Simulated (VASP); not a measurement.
# RaS (Cmcm) in VASP: further runs

Runs on RaS. Level: PBEsol. Tasks: single point, relaxation of shape and atoms at fixed volume.

All numbers are computed with VASP 6.6.1; they aren't measurements. Logs are shortened: lines on timing, memory, paths and dates and some standing lists are left out, and cuts for length are marked.

## (1) The cell of the first run

The structure is orthorhombic, space group Cmcm (No. 63). The conventional cell has a = 4.163 Å, b = 12.148 Å, c = 5.028 Å, α = 90.00°, β = 90.00°, γ = 90.00°. Within 4.2 Å of Ra (site symmetry m2m) lie 7 S at 3.17 to 3.57 Å and 4 Ra at 3.82 to 4.16 Å. Within 4.2 Å of S (site symmetry m2m) lie 7 Ra at 3.17 to 3.57 Å and 4 S at 3.86 to 4.16 Å.

## (2) Single point, PBEsol

The input, INCAR:

```
SYSTEM = RaS
ALGO     = Normal         ! electronic algorithm
EDIFF    = 1E-7           ! SCF threshold, eV
ENCUT    = 520            ! plane-wave cutoff, eV
GGA      = PS             ! functional
ISIF     = 2              ! what is computed and relaxed
ISMEAR   = 0              ! smearing method
LASPH    = .True.         ! aspherical terms in the spheres
LCHARG   = .True.         ! write CHGCAR
LELF     = .True.         ! ELF
LREAL    = .False.        ! projectors in reciprocal space
LVHAR    = .True.       
LWAVE    = .False.        ! write WAVECAR
NBANDS   = 24             ! bands
NELM     = 100            ! most SCF steps
PREC     = Accurate       ! precision mode
SIGMA    = 0.05           ! smearing width, eV
```

The input, KPOINTS:

```
k-points
0
Gamma
  6 6 6
  0 0 0
```

The input, POSCAR:

```
RaS
1.0
    2.0812561219     -6.0739239020      0.0000000000
    2.0812561219      6.0739239020      0.0000000000
    0.0000000000      0.0000000000      5.0281136719
Ra S
2 2
Direct
    0.8815283752      0.1184716248      0.2500000000
    0.1184716248      0.8815283752      0.7500000000
    0.6206672684      0.3793327316      0.2500000000
    0.3793327316      0.6206672684      0.7500000000
```

Potentials or basis: VASP PAW PBE potentials, release 64 (Ra_sv, S).

Run with:

```bash
cat potpaw_PBE.64/Ra_sv/POTCAR potpaw_PBE.64/S/POTCAR > POTCAR
mpirun -np 1 vasp_std > vasp.out
```

OUTCAR:

```text
SYSTEM = RaS
   EDIFF = 1E-7
   ENCUT = 520
   GGA = PS
   ISIF = 2
   ISMEAR = 0
   LASPH = .True.
   LREAL = .False.
   NELM = 100
   PREC = Accurate

 ion  position               nearest neighbor table
   1  0.882  0.118  0.250-   3 3.17
   2  0.118  0.882  0.750-   4 3.17
   3  0.621  0.379  0.250-   1 3.17
   4  0.379  0.621  0.750-   2 3.17

  LATTYP: Found a base centered orthorhombic cell.
 ALAT       =     4.1625122438
 B/A-ratio  =     2.9183932905
 C/A-ratio  =     1.2079516834

  Lattice vectors:

 A1 = (   2.0812561219,  -6.0739239020,   0.0000000000)
 A2 = (   2.0812561219,   6.0739239020,   0.0000000000)
 A3 = (   0.0000000000,   0.0000000000,   5.0281136719)

Analysis of symmetry for initial positions (statically):
=====================================================================
 Subroutine PRICEL returns:
 Original cell was already a primitive cell.

 Routine SETGRP: Setting up the symmetry group for a
 base centered orthorhombic supercell.

 Subroutine GETGRP returns: Found  8 space group operations
 (whereof  4 operations were pure point group operations)
 out of a pool of  8 trial point group operations.

The static configuration has the point symmetry C_2h.
 The point group associated with its full space group is D_2h.

Analysis of symmetry for dynamics (positions and initial velocities):
=====================================================================
 Subroutine PRICEL returns:
 Original cell was already a primitive cell.

 Routine SETGRP: Setting up the symmetry group for a
 base centered orthorhombic supercell.

 Subroutine GETGRP returns: Found  8 space group operations
 (whereof  4 operations were pure point group operations)
 out of a pool of  8 trial point group operations.

The dynamic configuration has the point symmetry C_2h.
 The point group associated with its full space group is D_2h.

 Subroutine INISYM returns: Found  8 space group operations
 (whereof  4 operations are pure point group operations),
 and found     1 'primitive' translations

----------------------------------------------------------------------------------------

                                     Primitive cell

  volume of cell :     127.1247

  direct lattice vectors                    reciprocal lattice vectors
     2.081256122 -6.073923902  0.000000000     0.240239534 -0.082319108  0.000000000
[... 88 lines left out ...]
   ENCUT  =  520.0 eV  38.22 Ry    6.18 a.u.  11.94 11.94  9.35*2*pi/ulx,y,z
   NELM   =    100;   NELMIN=  2; NELMDL= -5     # of ELM steps
   EDIFF  = 0.1E-06   stopping-criterion for ELM
   LREAL  =      F    real-space projection
   EDIFFG = 0.1E-05   stopping-criterion for IOM
   NSW    =      0    number of steps for IOM
   IBRION =     -1    ionic relax: 0-MD 1-quasi-New 2-CG
   NFREE  =      0    steps in history (QN), initial steepest desc. (CG)
   ISIF   =      2    stress and relaxation
   ISYM   =      2    0-nonsym 1-usesym 2-fastsym
   POTIM  = 0.5000    time-step for ionic-motion
   TEBEG  =    0.0;   TEEND  =   0.0 temperature during run
   PSTRESS=    0.0 pullay stress
   NELECT =      32.0000    total number of electrons
   NUPDOWN=      -1.0000    fix difference up-down
   EMIN   =  10.00;   EMAX   =-10.00  energy-range for DOS
   EFERMI =   0.00;   METHOD = LEGACY
   ISMEAR =     0;   SIGMA  =   0.05  broadening in eV -4-tet -1-fermi 0-gaus
   EFERMI_NEDOS =   21; number of points for ismear=-14 and -15
   IALGO  =     38    algorithm
   IMIX   =      4    mixing-type and parameters
     AMIX     =   0.40;   BMIX     =  1.00
     AMIX_MAG =   1.60;   BMIX_MAG =  1.00
  volume/ion in A,a.u.               =      31.78       214.47
  Fermi-wavevector in a.u.,A,eV,Ry     =   1.033669  1.953351 14.537440  1.068472
  Thomas-Fermi vector in A             =   2.167927
   LORBIT       =      0    0 simple, 1 ext, 2 COOP (PROOUT), +10 PAW based schemes
   GGA     = PS    functional components
   LHFCALC =     F    Hartree Fock is set to
   AEXX    =    0.0000 exact exchange contribution
   IVDW    =     0    specifies the selected vdW correction
   LEPSILON=     F    determine dielectric tensor
   LRPA    =     F    only Hartree local field effects (RPA)
 non-spin polarized calculation
 Gauss-broadening in eV      SIGMA  =   0.05
  energy-cutoff  :      520.00
  volume of cell :      127.12
 maximum number of plane-waves:      3444
   NGX = 23   NGY = 23   NGZ = 19

 number of electron      31.9999999 magnetization

 Free energy of the ion-electron system (eV)
  ---------------------------------------------------
  ext. energy  EPLUGINS =         0.00000000
  ---------------------------------------------------
  free energy    TOTEN  =       -19.38385242 eV

  energy without entropy =      -19.38385242  energy(sigma->0) =      -19.38385242

 E-fermi :   3.4778     XC(G=0):  -9.4249

 val. band max:        3.1755694046   @ k =   0.1667   0.1667   0.0000
 cond. band min:       5.2921995788   @ k =   0.5000   0.5000   0.0000
 fundamental gap:      2.1166301741
 Fermi energy:         3.4778198852

 k-point     1 :       0.0000    0.0000    0.0000
  band No.  band energies     occupation
      1     -25.1588      2.00000
      2     -25.0438      2.00000
      3      -7.6944      2.00000
      4      -7.3943      2.00000
      5      -7.3443      2.00000
      6      -7.1723      2.00000
[... 637 lines left out ...]
     23       9.0844      0.00000
     24       9.4308      0.00000

 [... further k-points ...]

------------------------ aborting loop because EDIFF is reached ----------------------------------------

  FORCE on cell =-STRESS in cart. coord.  units (eV):
  Direction    XX          YY          ZZ          XY          YZ          ZX
  --------------------------------------------------------------------------------------
  -------------------------------------------------------------------------------------
  Total       -0.1264541     -0.1404993     -0.0942964      0.0000000      0.0000000      0.0000000
  in kB       -1.5937254     -1.7707398     -1.1884358      0.0000000      0.0000000      0.0000000
  external PRESSURE =      -1.5176337 kB  Pullay stress =       0.0000000 kB

 VOLUME and BASIS-vectors are now :
 -----------------------------------------------------------------------------
  energy-cutoff  :      520.00
  volume of cell :      127.12
      direct lattice vectors                 reciprocal lattice vectors
     2.081256122 -6.073923902  0.000000000     0.240239534 -0.082319108  0.000000000
     2.081256122  6.073923902  0.000000000     0.240239534  0.082319108  0.000000000
     0.000000000  0.000000000  5.028113672     0.000000000  0.000000000  0.198881741

 POSITION                                       TOTAL-FORCE (eV/Angst)
 -----------------------------------------------------------------------------------
      2.08126     -4.63475      1.25703         0.000000      0.003531     -0.000000
      2.08126      4.63475      3.77109         0.000000     -0.003531      0.000000
      2.08126     -1.46585      1.25703         0.000000      0.003843     -0.000000
      2.08126      1.46585      3.77109         0.000000     -0.003843     -0.000000
 -----------------------------------------------------------------------------------
    total drift:                                0.000000      0.000000     -0.000000

  FREE ENERGIE OF THE ION-ELECTRON SYSTEM (eV)
  ---------------------------------------------------
  free  energy   TOTEN  =       -19.3838524231 eV

  energy  without entropy=      -19.3838524231  energy(sigma->0) =      -19.38385242
```

Run time: 3.5 min. Hardware: 1 thread of AMD EPYC 9R45 (Zen 5), shared host; peak memory 0.35 GiB.

What came out:

| Property | Result |
| --- | --- |
| Free energy | -19.3839 eV |
| Pressure | -0.2 GPa |
| Largest force | 0.004 eV/Å |
| Band gap on the k mesh | 2.12 eV (least direct gap 2.15 eV) |

Forces in eV/Å, atoms in the order of the input:
```
Ra   0.000  0.004  0.000
Ra   0.000 -0.004  0.000
S    0.000  0.004  0.000
S    0.000 -0.004  0.000
```

Caveat: the PAW data sets were made with another functional, which shifts forces and pressure a little; spin-orbit coupling is left out, which moves the levels of the heavy elements. A k mesh can miss the band edges.

## (3) Relaxation of shape and atoms at fixed volume, PBEsol

The input, INCAR:

```
ALGO     = Normal         # electronic algorithm
EDIFF    = 1E-6           # SCF threshold, eV
EDIFFG   = -0.01          # ionic threshold
ENCUT    = 600            # plane-wave cutoff, eV
GGA      = PS             # functional
IBRION   = 2              # ionic algorithm
ISIF     = 4              # what is computed and relaxed
ISMEAR   = 0              # smearing method
LASPH    = True           # aspherical terms in the spheres
LCHARG   = False          # write CHGCAR
LREAL    = False          # projectors in reciprocal space
LWAVE    = False          # write WAVECAR
NELM     = 100            # most SCF steps
NSW      = 60             # ionic steps
PREC     = Accurate       # precision mode
SIGMA    = 0.05           # smearing width, eV
```

The input, KPOINTS:

```
k-points
0
Gamma
  6 6 6
```

The input, POSCAR:

```
RaS
1.0
    2.0876086981     -6.0853019425      0.0000000000
    2.0876086981      6.0853019425      0.0000000000
    0.0000000000      0.0000000000      5.0034404168
Ra S
2 2
Direct
    0.8815712715      0.1184287285      0.2500000000
    0.1184287285      0.8815712715      0.7500000000
    0.6218773953      0.3781226047      0.2500000000
    0.3781226047      0.6218773953      0.7500000000
```

Potentials or basis: VASP PAW PBE potentials, release 64 (Ra_sv, S).

Run with:

```bash
cat potpaw_PBE.64/Ra_sv/POTCAR potpaw_PBE.64/S/POTCAR > POTCAR
mpirun -np 1 vasp_std > vasp.out
```

It took 11 min on 1 thread of AMD EPYC 9R45 (Zen 5), shared host; peak memory 0.45 GiB.

The run converged. Its results:

* Free energy: -19.3833 eV
* Energy gained by relaxing: 0.3 meV/atom
* Ionic steps: 8
* Pressure after relaxing: -0.1 GPa
* Largest force after relaxing: 0.007 eV/Å
* Band gap on the k mesh: 2.12 eV (least direct gap 2.15 eV)

Forces in eV/Å, atoms in the order of the input:
```
Ra   0.000  0.007  0.000
Ra   0.000 -0.007  0.000
S    0.000 -0.004  0.000
S    0.000  0.004  0.000
```

The path:
```tsv
step	energy change (eV)	largest force (eV/Å)	pressure (GPa)	volume (Å³)
1	0.0000	0.0373	-0.06	127.12
2	-0.0004	0.0365	-0.06	127.12
3	-0.0005	0.0358	-0.08	127.12
4	-0.0007	0.0353	-0.09	127.12
5	-0.0008	0.0337	-0.05	127.12
6	-0.0010	0.0216	-0.15	127.12
7	-0.0012	0.0032	-0.16	127.12
8	-0.0012	0.0068	-0.11	127.12
```

Final structure:
```xyz
4
Lattice="2.0812 -6.0709 0.0000 2.0812 6.0709 0.0000 0.0000 0.0000 5.0309" Properties=species:S:1:pos:R:3 pbc="T T T"
Ra    2.0812   -4.6331    1.2577
Ra    2.0812    4.6331    3.7732
S     2.0812   -1.4623    1.2577
S     2.0812    1.4623    3.7732
```

Levels at points of the mesh, in eV from the valence-band top:
| k point | band 14 | band 15 | band 16 | band 17 | band 18 | band 19 |
| --- | --- | --- | --- | --- | --- | --- |
| (0.00, 0.00, 0.00) | -0.18 | -0.07 | -0.05 | 2.29 | 2.67 | 2.79 |
| (0.50, 0.00, 0.00) | -1.59 | -1.19 | -0.17 | 4.35 | 4.57 | 4.72 |
| (0.50, 0.50, 0.00) | -0.12 | -0.11 | -0.04 | 2.12 | 3.21 | 4.10 |
| (0.00, 0.00, 0.50) | -0.79 | -0.48 | -0.48 | 4.03 | 4.03 | 4.71 |
| (0.50, 0.00, 0.50) | -0.70 | -0.21 | -0.21 | 3.24 | 3.24 | 4.63 |
| (0.50, 0.50, 0.50) | -0.79 | -0.65 | -0.65 | 4.22 | 4.22 | 5.06 |

Caveat: the PAW data sets were made with another functional, which shifts forces and pressure a little; spin-orbit coupling is left out, which moves the levels of the heavy elements. A k mesh can miss the band edges.

(Continued in part 2 of 2.)

The gap in the log of VASP goes by the Fermi energy; the results here count the filled bands.